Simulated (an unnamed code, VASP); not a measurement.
Two plane-wave programs on BiPb2

```xyz
6
Lattice="6.7327 0.0000 0.0000 0.0000 6.7327 0.0000 0.0000 0.0000 4.3365" Properties=species:S:1:pos:R:3 pbc="T T T"
Bi    0.0000    0.0000    0.0000
Bi    3.3664    3.3664    2.1683
Pb    2.0602    2.0602    0.0000
Pb    1.3061    5.4266    2.1683
Pb    4.6725    4.6725    0.0000
Pb    5.4266    1.3061    2.1683
```

Alike in both runs: task single point; functional PBE; k mesh 4 × 4 × 4; occupations gaussian, width 0.1 eV; no spin polarisation.

|  | VASP | unnamed code |
| --- | --- | --- |
| version | VASP 6.6.1 | unnamed code |
| potentials or method | VASP PAW PBE potentials, release 64 (Bi_d, Pb_d) | scalar-relativistic, plane waves, PAW |
| plane-wave cutoff (eV) | 520 | 420 |
| valence electrons in the cell | 86 | 86 |

|  | VASP | unnamed code | unnamed code less VASP |
| --- | --- | --- | --- |
| gap on the k mesh at the Fermi level (eV) | none | none | - |
| pressure (GPa) | 15.4 | 15.5 | +0.07 |
| traceless stress, the component that is largest in VASP (GPa) | 2.58 | 2.57 | -0.010 |
| rms of the force components (eV/Å) | 0.569 | 0.568 | -0.0008 |

Atom by atom the forces differ by 0.001 eV/Å (rms over components). A gap of «none» marks a metal or a gap that the smearing closes.

The k mesh is coarse, so the values compare programs but aren't converged. Spin-orbit coupling is off throughout.

Time and hardware:

- unnamed code: 14 s of wall time on 1 thread of an Arm Neoverse V1, started by `dft run input.yaml --threads 1 --pin off --max-ram 2560MiB --backend cpu --events-out ev --progress --plain --runs-dir out`.

Each time is that of a single run on a host shared with other jobs, which can slow it. A run may also have computed things that aren't shown. The unnamed code was a development build.
